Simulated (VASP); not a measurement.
# ThTe2 (Fm-3m) in VASP: further runs, part 2 of 2

VASP 6.6.1.

## Step 3: Single point, PBEsol

This run uses another cell than the first one, of 34.24 Å³/atom.

File INCAR:

```
SYSTEM = ThTe2
PREC     = Accurate       ! precision mode
ENCUT    = 520            ! plane-wave cutoff, eV
EDIFF    = 1E-6           ! SCF threshold, eV
ISMEAR   = 0              ! smearing method
SIGMA    = 0.05           ! smearing width, eV
LREAL    = .FALSE.        ! projectors in reciprocal space
LASPH    = .TRUE.         ! aspherical terms in the spheres
NELM     = 60             ! most SCF steps
ALGO     = Normal         ! electronic algorithm
ISIF     = 2              ! what is computed and relaxed
LWAVE    = .FALSE.        ! write WAVECAR
LCHARG   = .FALSE.        ! write CHGCAR
GGA      = PS             ! functional
NBANDS   = 19             ! bands
```

File KPOINTS:

```
regular mesh
0
G
  8 8 8
  0 0 0
```

File POSCAR:

```
ThTe2
1.0
    0.0000000000      3.7171868031      3.7171868031
    3.7171868031      0.0000000000      3.7171868031
    3.7171868031      3.7171868031      0.0000000000
Th Te
1 2
Direct
    0.0000000000      0.0000000000      0.0000000000
    0.2500000000      0.2500000000      0.2500000000
    0.7500000000      0.7500000000      0.7500000000
```

Potentials or basis: VASP PAW PBE potentials, release 64 (Th, Te).

Run with:

```sh
$ cat potpaw_PBE.64/Th/POTCAR potpaw_PBE.64/Te/POTCAR > POTCAR
$ mpirun -np 1 vasp_std > vasp.out
```

OUTCAR:

```text
SYSTEM = ThTe2
   PREC = Accurate
   ENCUT = 520
   EDIFF = 1E-6
   ISMEAR = 0
   LREAL = .FALSE.
   LASPH = .TRUE.
   NELM = 60
   ISIF = 2
   GGA = PS

 ion  position               nearest neighbor table
   1  0.000  0.000  0.000-   3 3.22   3 3.22   3 3.22   2 3.22   2 3.22   2 3.22   3 3.22   2 3.22

   2  0.250  0.250  0.250-   1 3.22   1 3.22   1 3.22   1 3.22
   3  0.750  0.750  0.750-   1 3.22   1 3.22   1 3.22   1 3.22

  LATTYP: Found a face centered cubic cell.
 ALAT       =     7.4343736062

  Lattice vectors:

 A1 = (   0.0000000000,   3.7171868031,   3.7171868031)
 A2 = (   3.7171868031,   0.0000000000,   3.7171868031)
 A3 = (   3.7171868031,   3.7171868031,   0.0000000000)

Analysis of symmetry for initial positions (statically):
=====================================================================
 Subroutine PRICEL returns:
 Original cell was already a primitive cell.

 Routine SETGRP: Setting up the symmetry group for a
 face centered cubic supercell.

 Subroutine GETGRP returns: Found 48 space group operations
 (whereof 48 operations were pure point group operations)
 out of a pool of 48 trial point group operations.

The static configuration has the point symmetry O_h .

Analysis of symmetry for dynamics (positions and initial velocities):
=====================================================================
 Subroutine PRICEL returns:
 Original cell was already a primitive cell.

 Routine SETGRP: Setting up the symmetry group for a
 face centered cubic supercell.

 Subroutine GETGRP returns: Found 48 space group operations
 (whereof 48 operations were pure point group operations)
 out of a pool of 48 trial point group operations.

The dynamic configuration has the point symmetry O_h .

 Subroutine INISYM returns: Found 48 space group operations
 (whereof 48 operations are pure point group operations),
 and found     1 'primitive' translations

----------------------------------------------------------------------------------------

                                     Primitive cell

[... 113 lines left out ...]
  volume/ion in A,a.u.               =      34.24       231.07
  Fermi-wavevector in a.u.,A,eV,Ry     =   1.008295  1.905401 13.832477  1.016658
  Thomas-Fermi vector in A             =   2.141153
   LORBIT       =      0    0 simple, 1 ext, 2 COOP (PROOUT), +10 PAW based schemes
   GGA     = PS    functional components
   LHFCALC =     F    Hartree Fock is set to
   AEXX    =    0.0000 exact exchange contribution
   IVDW    =     0    specifies the selected vdW correction
   LEPSILON=     F    determine dielectric tensor
   LRPA    =     F    only Hartree local field effects (RPA)
 non-spin polarized calculation
 Gauss-broadening in eV      SIGMA  =   0.05
  energy-cutoff  :      520.00
  volume of cell :      102.72
 maximum number of plane-waves:      2788
   NGX = 19   NGY = 19   NGZ = 19

 number of electron      23.9999998 magnetization

 Free energy of the ion-electron system (eV)
  ---------------------------------------------------
  ext. energy  EPLUGINS =         0.00000000
  ---------------------------------------------------
  free energy    TOTEN  =       -18.45129566 eV

  energy without entropy =      -18.45129566  energy(sigma->0) =      -18.45129566

 E-fermi :   6.2833     XC(G=0):  -9.5136

 val. band max:        5.9444970005   @ k =   0.5000   0.5000   0.0000
 cond. band min:       6.6209438215   @ k =   0.5000   0.5000   0.0000
 fundamental gap:      0.6764468210
 Fermi energy:         6.2833180613

 k-point     1 :       0.0000    0.0000    0.0000
  band No.  band energies     occupation
      1     -33.8339      2.00000
      2     -11.7670      2.00000
      3     -11.7670      2.00000
      4     -11.7670      2.00000
      5      -5.8078      2.00000
      6      -3.5223      2.00000
[... 505 lines left out ...]
      6      -4.2970      2.00000
[... 11 lines left out ...]
     18       8.1737      0.00000
     19       8.3566      0.00000

 [... further k-points ...]

------------------------ aborting loop because EDIFF is reached ----------------------------------------

  FORCE on cell =-STRESS in cart. coord.  units (eV):
  Direction    XX          YY          ZZ          XY          YZ          ZX
  --------------------------------------------------------------------------------------
  -------------------------------------------------------------------------------------
  Total        0.0742965      0.0742965      0.0742965     -0.0000000     -0.0000000      0.0000000
  in kB        1.1587933      1.1587933      1.1587933     -0.0000000     -0.0000000      0.0000000
  external PRESSURE =       1.1587933 kB  Pullay stress =       0.0000000 kB

 VOLUME and BASIS-vectors are now :
 -----------------------------------------------------------------------------
  energy-cutoff  :      520.00
  volume of cell :      102.72
      direct lattice vectors                 reciprocal lattice vectors
     0.000000000  3.717186803  3.717186803    -0.134510324  0.134510324  0.134510324
     3.717186803  0.000000000  3.717186803     0.134510324 -0.134510324  0.134510324
     3.717186803  3.717186803  0.000000000     0.134510324  0.134510324 -0.134510324

 POSITION                                       TOTAL-FORCE (eV/Angst)
 -----------------------------------------------------------------------------------
      0.00000      0.00000      0.00000         0.000000      0.000000     -0.000000
      1.85859      1.85859      1.85859         0.000000     -0.000000     -0.000000
      5.57578      5.57578      5.57578        -0.000000      0.000000      0.000000
 -----------------------------------------------------------------------------------
    total drift:                               -0.000000      0.000000      0.000000

  FREE ENERGIE OF THE ION-ELECTRON SYSTEM (eV)
  ---------------------------------------------------
  free  energy   TOTEN  =       -18.4512956641 eV

  energy  without entropy=      -18.4512956641  energy(sigma->0) =      -18.45129566
```

It took 54 s on 1 thread of Intel Xeon Platinum 8559C (Emerald Rapids), shared host; peak memory 0.28 GiB.

Results:

```yaml
Free_energy: -18.4513 eV
Pressure: 0.1 GPa
Band_gap_on_the_k_mesh: 0.68 eV
```

Levels at points of the mesh, in eV from the valence-band top:
| k point | band 10 | band 11 | band 12 | band 13 | band 14 | band 15 |
| --- | --- | --- | --- | --- | --- | --- |
| (0.00, 0.00, 0.00) | -0.48 | -0.48 | -0.48 | 0.93 | 0.93 | 2.24 |
| (0.50, 0.00, 0.00) | -2.10 | -1.67 | -1.67 | 1.49 | 1.49 | 1.74 |
| (0.50, 0.50, 0.00) | -1.01 | -1.01 | 0.00 | 0.68 | 1.70 | 2.05 |

Caveat: the PAW data sets were made with another functional, which shifts forces and pressure a little; spin-orbit coupling is left out, which moves the levels of the heavy elements.
